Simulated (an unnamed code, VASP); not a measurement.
**Two plane-wave programs on Tl2I**

```
Tl I
1.0
     0.00000    3.66624    3.66624
     3.66624    0.00000    3.66624
     3.66624    3.66624    0.00000
Tl I
2 1
Direct
  0.25000 0.25000 0.25000
  0.75000 0.75000 0.75000
  0.00000 0.00000 0.00000
```

Alike in both runs: task relaxation of cell and atoms; functional r2SCAN; k mesh 4 × 4 × 4; occupations gaussian, width 0.1 eV; no spin polarisation.

|  | VASP | unnamed code |
| --- | --- | --- |
| version | VASP 6.6.1 | unnamed code |
| potentials or method | VASP PAW PBE potentials, release 64 (Tl_d, I), cutoff 600 eV | scalar-relativistic, plane waves, PAW |
| valence electrons in the cell | 33 | 43 |

The unnamed code gave:

| Item | Value |
| --- | --- |
| gap on the k mesh at the Fermi level, each at its own relaxed structure (eV) | none |
| relaxed volume (Å³/atom) | 44.89 |
| relaxed length of the cell vector where the two differ most in proportion (Å) | 5.754 |

Task: Which values does VASP return?

Result: gap on the k mesh at the Fermi level, each at its own relaxed structure (eV): none; relaxed volume (Å³/atom): 45.56; relaxed length of the cell vector where the two differ most in proportion (Å): 5.782.

VASP's potentials were made for PBE, not for r2SCAN. A gap of «none» marks a metal or a gap that the smearing closes. VASP's potentials hold 33 valence electrons a cell and the unnamed code's 43, so a difference there can come from the potentials and not from the codes.

The k mesh is coarse, so the values compare programs but aren't converged. Spin-orbit coupling is off throughout. Noted on VASP's run: the volume moved by over 15 %.

Time and hardware:

|  | VASP | unnamed code |
| --- | --- | --- |
| wall time | not given | 14 s |
| run on | 1 core | 1 thread |
| processor | Intel Xeon 8259CL | Intel Xeon 6975P-C (Granite Rapids) |
| launch command | `mpirun -np 1 vasp_std > vasp.out` | `dft run input.yaml --threads 1 --pin off --max-ram 2560MiB --backend cpu --events-out ev --progress --plain --runs-dir out` |

Each run was timed once on a shared host, so it is rough. The unnamed code's time covers its whole relaxation, of 5 steps. The unnamed code was a development build.
